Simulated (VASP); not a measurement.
# SiC (F-43m) in VASP: further runs

Runs on SiC. Level: PBE+D3(BJ). Tasks: single point.

Everything below comes from runs of VASP 6.6.1. Logs are shortened: lines on timing, memory, paths and dates and some standing lists are left out, and cuts for length are marked.

## 1. The cell of the first run

Symmetry: F-43m, No. 216, cubic system. Conventional cell: a = 4.349 Å, b = 4.349 Å, c = 4.349 Å, α = 90.00°, β = 90.00°, γ = 90.00°. Si (site symmetry -43m) has 4 C at 1.88 Å within 2.5 Å. Within 2.5 Å of C (site symmetry -43m) lie 4 Si at 1.88 Å.

## 2. Single point, PBE+D3(BJ)

Input file INCAR:

```
SYSTEM = SiC
PREC = Accurate ; ENCUT = 600
EDIFF = 1E-6 ; ISMEAR = 0
SIGMA = 0.02 ; LREAL = .False.
LASPH = .True. ; NELM = 120
ALGO = Normal ; ISIF = 2
LWAVE = .False. ; LCHARG = .False.
GGA = PE ; IVDW = 12
NBANDS = 11 ; GGA_COMPAT = .False.
```

Input file KPOINTS:

```
regular mesh
0
Gamma
  10 10 10
  0 0 0
```

Input file POSCAR:

```
SiC
1.0
    0.0000000000      2.1743829931      2.1743829931
    2.1743829931      0.0000000000      2.1743829931
    2.1743829931      2.1743829931      0.0000000000
Si C
1 1
Direct
    0.0000000000      0.0000000000      0.0000000000
    0.2500000000      0.2500000000      0.2500000000
```

Potentials or basis: VASP PAW PBE potentials, release 64 (Si, C).

Started as:

```console
> cat potpaw_PBE.64/Si/POTCAR potpaw_PBE.64/C/POTCAR > POTCAR
> mpirun -np 1 vasp_std > vasp.out
```

OUTCAR:

```text
SYSTEM = SiC
   PREC = Accurate
   ENCUT = 600
   EDIFF = 1E-6
   ISMEAR = 0
   LREAL = .False.
   LASPH = .True.
   NELM = 120
   ISIF = 2
   GGA = PE
   IVDW = 12
 IVDW          = 12

 ion  position               nearest neighbor table
   1  0.000  0.000  0.000-   2 1.88   2 1.88   2 1.88   2 1.88
   2  0.250  0.250  0.250-   1 1.88   1 1.88   1 1.88   1 1.88

  LATTYP: Found a face centered cubic cell.
 ALAT       =     4.3487659862

  Lattice vectors:

 A1 = (   0.0000000000,   2.1743829931,   2.1743829931)
 A2 = (   2.1743829931,   0.0000000000,   2.1743829931)
 A3 = (   2.1743829931,   2.1743829931,   0.0000000000)

Analysis of symmetry for initial positions (statically):
=====================================================================
 Subroutine PRICEL returns:
 Original cell was already a primitive cell.

 Routine SETGRP: Setting up the symmetry group for a
 face centered cubic supercell.

 Subroutine GETGRP returns: Found 24 space group operations
 (whereof 24 operations were pure point group operations)
 out of a pool of 48 trial point group operations.

The static configuration has the point symmetry T_d .

Analysis of symmetry for dynamics (positions and initial velocities):
=====================================================================
 Subroutine PRICEL returns:
 Original cell was already a primitive cell.

 Routine SETGRP: Setting up the symmetry group for a
 face centered cubic supercell.

 Subroutine GETGRP returns: Found 24 space group operations
 (whereof 24 operations were pure point group operations)
 out of a pool of 48 trial point group operations.

The dynamic configuration has the point symmetry T_d .

 Subroutine INISYM returns: Found 24 space group operations
 (whereof 24 operations are pure point group operations),
 and found     1 'primitive' translations

----------------------------------------------------------------------------------------

                                     Primitive cell

  volume of cell :      20.5607

  direct lattice vectors                    reciprocal lattice vectors
     0.000000000  2.174382993  2.174382993    -0.229950290  0.229950290  0.229950290
     2.174382993  0.000000000  2.174382993     0.229950290 -0.229950290  0.229950290
     2.174382993  2.174382993  0.000000000     0.229950290  0.229950290 -0.229950290

  length of vectors
     3.075041919  3.075041919  3.075041919     0.398285586  0.398285586  0.398285586

  position of ions in fractional coordinates (direct lattice)
     0.000000000  0.000000000  0.000000000
     0.250000000  0.250000000  0.250000000

  ion indices of the primitive-cell ions
   primitive index   ion index
                 1           1
                 2           2

----------------------------------------------------------------------------------------

 KPOINTS: regular mesh

Automatic generation of k-mesh.
 Grid dimensions read from file:
 generate k-points for:   10   10   10

 Generating k-lattice:

  Cartesian coordinates                     Fractional coordinates (reciprocal lattice)
    -0.022995029  0.022995029  0.022995029     0.100000000  0.000000000  0.000000000
     0.022995029 -0.022995029  0.022995029     0.000000000  0.100000000  0.000000000
     0.022995029  0.022995029 -0.022995029     0.000000000  0.000000000  0.100000000

  Length of vectors
     0.039828559  0.039828559  0.039828559

  Shift w.r.t. Gamma in fractional coordinates (k-lattice)
     0.000000000  0.000000000  0.000000000

 Subroutine IBZKPT returns following result:
 ===========================================

 Found     47 irreducible k-points:

 Following reciprocal coordinates:
            Coordinates               Weight
  0.000000  0.000000  0.000000      1.000000
  0.100000  0.000000  0.000000      8.000000
  0.200000  0.000000  0.000000      8.000000
  0.300000  0.000000  0.000000      8.000000
  0.400000  0.000000  0.000000      8.000000
  0.500000  0.000000  0.000000      4.000000
[... 16 lines left out ...]
  0.300000  0.300000  0.000000      6.000000
  0.400000  0.300000  0.000000     24.000000
 [... further k-points ...]
   k-points           NKPTS =     47   k-points in BZ     NKDIM =     47   number of bands    NBANDS=     11
   number of dos      NEDOS =    301   number of ions     NIONS =      2
   total plane-waves  NPLWV =  21952
   dimension x,y,z NGX =    28 NGY =   28 NGZ =   28
   dimension x,y,z NGXF=    56 NGYF=   56 NGZF=   56
   ions per type =               1   1
   NGX,Y,Z   is equivalent  to a cutoff of  15.14, 15.14, 15.14 a.u.
   NGXF,Y,Z  is equivalent  to a cutoff of  30.28, 30.28, 30.28 a.u.
 SYSTEM =  SiC
   PREC   = accura    normal or accurate (medium, high low for compatibility)
   ISTART =      0    job   : 0-new  1-cont  2-samecut
   ICHARG =      2    charge: 1-file 2-atom 10-const
   ISPIN  =      1    spin polarized calculation?
   LNONCOLLINEAR =      F non collinear calculations
   LSORBIT =      F    spin-orbit coupling
   LASPH  =      T    aspherical Exc in radial PAW
   ENCUT  =  600.0 eV  44.10 Ry    6.64 a.u.   6.14  6.14  6.14*2*pi/ulx,y,z
   NELM   =    120;   NELMIN=  2; NELMDL= -5     # of ELM steps
   EDIFF  = 0.1E-05   stopping-criterion for ELM
   LREAL  =      F    real-space projection
[... 7 lines left out ...]
   TEBEG  =    0.0;   TEEND  =   0.0 temperature during run
   PSTRESS=    0.0 pullay stress
   NELECT =       8.0000    total number of electrons
   NUPDOWN=      -1.0000    fix difference up-down
   EMIN   =  10.00;   EMAX   =-10.00  energy-range for DOS
   EFERMI =   0.00;   METHOD = LEGACY
   ISMEAR =     0;   SIGMA  =   0.02  broadening in eV -4-tet -1-fermi 0-gaus
   EFERMI_NEDOS =   21; number of points for ismear=-14 and -15
   IALGO  =     38    algorithm
   IMIX   =      4    mixing-type and parameters
     AMIX     =   0.40;   BMIX     =  1.00
     AMIX_MAG =   1.60;   BMIX_MAG =  1.00
  volume/ion in A,a.u.               =      10.28        69.38
  Fermi-wavevector in a.u.,A,eV,Ry     =   1.195158  2.258522 19.434609  1.428403
  Thomas-Fermi vector in A             =   2.331131
   LORBIT       =      0    0 simple, 1 ext, 2 COOP (PROOUT), +10 PAW based schemes
   GGA     = PE    functional components
   LHFCALC =     F    Hartree Fock is set to
   AEXX    =    0.0000 exact exchange contribution
   IVDW    =    12    specifies the selected vdW correction
   LEPSILON=     F    determine dielectric tensor
   LRPA    =     F    only Hartree local field effects (RPA)
 non-spin polarized calculation
 Gauss-broadening in eV      SIGMA  =   0.02
  energy-cutoff  :      600.00
  volume of cell :       20.56
 maximum number of plane-waves:       701
 NGX is ok and might be reduce to    28

 number of electron       8.0000000 magnetization

 Free energy of the ion-electron system (eV)
  ---------------------------------------------------
  ext. energy  EPLUGINS =         0.00000000
  ---------------------------------------------------
  free energy    TOTEN  =       -15.05588460 eV

  energy without entropy =      -15.05588460  energy(sigma->0) =      -15.05588460

 E-fermi :   8.3729     XC(G=0): -11.3840

 val. band max:        8.1777969751   @ k =   0.0000   0.0000   0.0000
 cond. band min:       9.5291666730   @ k =   0.5000   0.5000   0.0000
 fundamental gap:      1.3513696979
 Fermi energy:         8.3729219034

 k-point     1 :       0.0000    0.0000    0.0000
  band No.  band energies     occupation
      1      -7.2754      2.00000
      2       8.1778      2.00000
      3       8.1778      2.00000
      4       8.1778      2.00000
      5      14.4859      0.00000
      6      15.5302      0.00000
      7      15.5302      0.00000
      8      15.5302      0.00000
      9      22.7225      0.00000
     10      22.7225      0.00000
     11      24.7579      0.00000

 k-point     2 :       0.1000    0.0000    0.0000
  band No.  band energies     occupation
      1      -7.0790      2.00000
      2       7.1687      2.00000
      3       8.0440      2.00000
      4       8.0440      2.00000
      5      14.7378      0.00000
      6      15.7744      0.00000
      7      15.7744      0.00000
      8      15.8133      0.00000
      9      21.7707      0.00000
     10      21.7707      0.00000
     11      24.5180      0.00000

 k-point     3 :       0.2000    0.0000    0.0000
  band No.  band energies     occupation
      1      -6.4986      2.00000
      2       5.0437      2.00000
      3       7.7369      2.00000
      4       7.7369      2.00000
      5      14.4399      0.00000
      6      16.1323      0.00000
      7      16.1323      0.00000
      8      17.0205      0.00000
      9      21.1056      0.00000
     10      21.1056      0.00000
     11      23.6260      0.00000

 k-point     4 :       0.3000    0.0000    0.0000
  band No.  band energies     occupation
      1      -5.5697      2.00000
      2       2.7223      2.00000
      3       7.4205      2.00000
      4       7.4205      2.00000
      5      14.0305      0.00000
      6      15.9860      0.00000
      7      15.9860      0.00000
      8      17.9846      0.00000
      9      21.9373      0.00000
     10      21.9373      0.00000
     11      23.3717      0.00000
[... 239 lines left out ...]
 k-point    22 :      -0.2000    0.2000    0.0000
  band No.  band energies     occupation
      1      -5.2582      2.00000
      2       3.3681      2.00000
      3       4.9494      2.00000
      4       7.5308      2.00000
      5      14.7730      0.00000
      6      16.2388      0.00000
      7      16.5986      0.00000
      8      17.3921      0.00000
      9      19.7326      0.00000
     10      23.6668      0.00000
     11      27.4082      0.00000

 k-point    23 :       0.3000    0.3000    0.0000
  band No.  band energies     occupation
      1      -4.9912      2.00000
      2       3.8183      2.00000
      3       5.8068      2.00000
      4       5.8068      2.00000
      5      11.3567      0.00000
      6      13.8161      0.00000
      7      19.7751      0.00000
      8      19.7751      0.00000
      9      20.6658      0.00000
     10      25.3193      0.00000
     11      29.9345      0.00000

 k-point    24 :       0.4000    0.3000    0.0000
  band No.  band energies     occupation
      1      -4.1175      2.00000
      2       2.5909      2.00000
      3       5.0142      2.00000
      4       5.5435      2.00000
      5      11.0528      0.00000
      6      13.8295      0.00000
      7      19.8686      0.00000
      8      20.1708      0.00000
      9      22.0209      0.00000
     10      26.3145      0.00000
     11      29.5364      0.00000

 [... further k-points ...]

------------------------ aborting loop because EDIFF is reached ----------------------------------------

 Edisp (eV)   -0.60607

 E8    (eV) :    -0.2278

  FORCE on cell =-STRESS in cart. coord.  units (eV):
  Direction    XX          YY          ZZ          XY          YZ          ZX
  --------------------------------------------------------------------------------------
  -------------------------------------------------------------------------------------
  Total      -0.02621    -0.02621    -0.02621     0.00000     0.00000    -0.00000
  in kB      -2.04265    -2.04265    -2.04265     0.00000     0.00000    -0.00000
  external pressure =       -2.04 kB  Pullay stress =        0.00 kB

 VOLUME and BASIS-vectors are now :
 -----------------------------------------------------------------------------
  energy-cutoff  :      600.00
  volume of cell :       20.56
      direct lattice vectors                 reciprocal lattice vectors
     0.000000000  2.174382993  2.174382993    -0.229950290  0.229950290  0.229950290
     2.174382993  0.000000000  2.174382993     0.229950290 -0.229950290  0.229950290
     2.174382993  2.174382993  0.000000000     0.229950290  0.229950290 -0.229950290

 POSITION                                       TOTAL-FORCE (eV/Angst)
 -----------------------------------------------------------------------------------
      0.00000      0.00000      0.00000         0.000000     -0.000000     -0.000000
      1.08719      1.08719      1.08719        -0.000000      0.000000      0.000000
 -----------------------------------------------------------------------------------
    total drift:                               -0.000000     -0.000000     -0.000000

  FREE ENERGIE OF THE ION-ELECTRON SYSTEM (eV)
  ---------------------------------------------------
  free  energy   TOTEN  =       -15.6619579798 eV

  energy  without entropy=      -15.6619579798  energy(sigma->0) =      -15.66195798
```

It took 9.1 s on 1 thread of Intel Xeon 8481C, shared host; peak memory 0.16 GiB.

What came out:

| Quantity | Value |
| --- | --- |
| Free energy | -15.6620 eV |
| Pressure | -0.2 GPa |
| Band gap on the k mesh | 1.35 eV (least direct gap 4.55 eV) |
| Dispersion energy per atom | -0.303 eV |

Levels at points of the mesh, in eV from the valence-band top:
```
           k point  band 1  band 2  band 3  band 4  band 5  band 6  band 7  band 8
(0.00, 0.00, 0.00)  -15.45    0.00    0.00    0.00    6.31    7.35    7.35    7.35
(0.50, 0.00, 0.00)  -11.86   -8.57   -1.05   -1.05    5.49    7.25    7.25   10.09
(0.50, 0.50, 0.00)  -10.41   -7.81   -3.20   -3.20    1.35    4.35   14.11   14.11
```

## 3. Single point, PBE+D3(BJ)

Input file INCAR:

```
SYSTEM = SiC
  ALGO = Normal
  EDIFF = 1E-6
  ENCUT = 600
  GGA = PE
  GGA_COMPAT = .False.
  ISIF = 2
  ISMEAR = 0
  IVDW = 12
  LASPH = .True.
  LCHARG = .True.
  LELF = .True.
  LREAL = .False.
  LVHAR = .True.
  LWAVE = .False.
  NBANDS = 11
  NELM = 120
  PREC = Accurate
  SIGMA = 0.02
```

Input file KPOINTS:

```
k-points
0
Gamma
  12 12 12
  0 0 0
```

POSCAR is that of step 2.

Potentials or basis: VASP PAW PBE potentials, release 64 (Si, C).

Started as:

```console
> cat potpaw_PBE.64/Si/POTCAR potpaw_PBE.64/C/POTCAR > POTCAR
> mpirun -np 1 vasp_std > vasp.out
```

Wall time 20 s (1 thread of Intel Xeon 8481C, shared host); peak memory 0.17 GiB.

It converged, with:

| Item | Value |
| --- | --- |
| Free energy | -15.6621 eV |
| Pressure | -0.2 GPa |
| Band gap on the k mesh | 1.35 eV (least direct gap 4.55 eV) |
| Dispersion energy per atom | -0.303 eV |

Levels at points of the mesh, in eV from the valence-band top:
| k point | band 1 | band 2 | band 3 | band 4 | band 5 | band 6 | band 7 | band 8 | band 9 |
| --- | --- | --- | --- | --- | --- | --- | --- | --- | --- |
| (0.00, 0.00, 0.00) | -15.45 | 0.00 | 0.00 | 0.00 | 6.31 | 7.35 | 7.35 | 7.35 | 14.54 |
| (0.50, 0.00, 0.00) | -11.86 | -8.57 | -1.05 | -1.05 | 5.49 | 7.25 | 7.25 | 10.09 | 16.28 |
| (0.50, 0.50, 0.00) | -10.41 | -7.81 | -3.20 | -3.20 | 1.35 | 4.35 | 14.11 | 14.11 | 14.87 |

A k mesh can miss the band edges.
